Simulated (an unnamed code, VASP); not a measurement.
Two plane-wave programs on P

```
P
1.0
    -1.69151    2.51517    1.85894
     1.69151   -2.51517    1.85894
     1.69151    2.51517   -1.85894
P
2
Direct
  0.80331 0.05331 0.75000
  0.19669 0.94669 0.25000
```

Alike in both runs: task single point; functional PBEsol; dispersion D3(BJ); k mesh 18 × 18 × 18; occupations gaussian, width 0.15 eV; no spin polarisation.

|  | VASP | unnamed code |
| --- | --- | --- |
| version | VASP 6.6.1 | unnamed code |
| potentials or method | VASP PAW PBE potentials, release 64 (P) | scalar-relativistic, plane waves, PAW |
| plane-wave cutoff (eV) | 520 | 420 |
| valence electrons in the cell | 10 | 10 |

VASP gave:

- gap on the k mesh at the Fermi level (eV): none
- pressure (GPa): -4.5
- traceless stress, the component that is largest in VASP (GPa): -0.88
- rms of the force components (eV/Å): 0.218

Task: What did the unnamed code give for the same quantities?

Result: gap on the k mesh at the Fermi level (eV): none; pressure (GPa): -4.5; traceless stress, the component that is largest in VASP (GPa): -1.01; rms of the force components (eV/Å): 0.238.

VASP's potentials were made for PBE, not for PBEsol. Atom by atom the forces differ by 0.021 eV/Å (rms over components). A gap of «none» marks a metal or a gap that the smearing closes.

Cost of the runs:

- unnamed code: 33 s of wall time on 1 thread of an Intel Xeon at 2.5 GHz (Skylake/Cascade Lake), started by `dft run input.yaml --threads 1 --pin off --max-ram 2560MiB --backend cpu --events-out ev --progress --plain --runs-dir out`.

Each run was timed once on a host shared with other jobs, which can slow it. A time includes anything else that the run computed. The unnamed code was a development build.
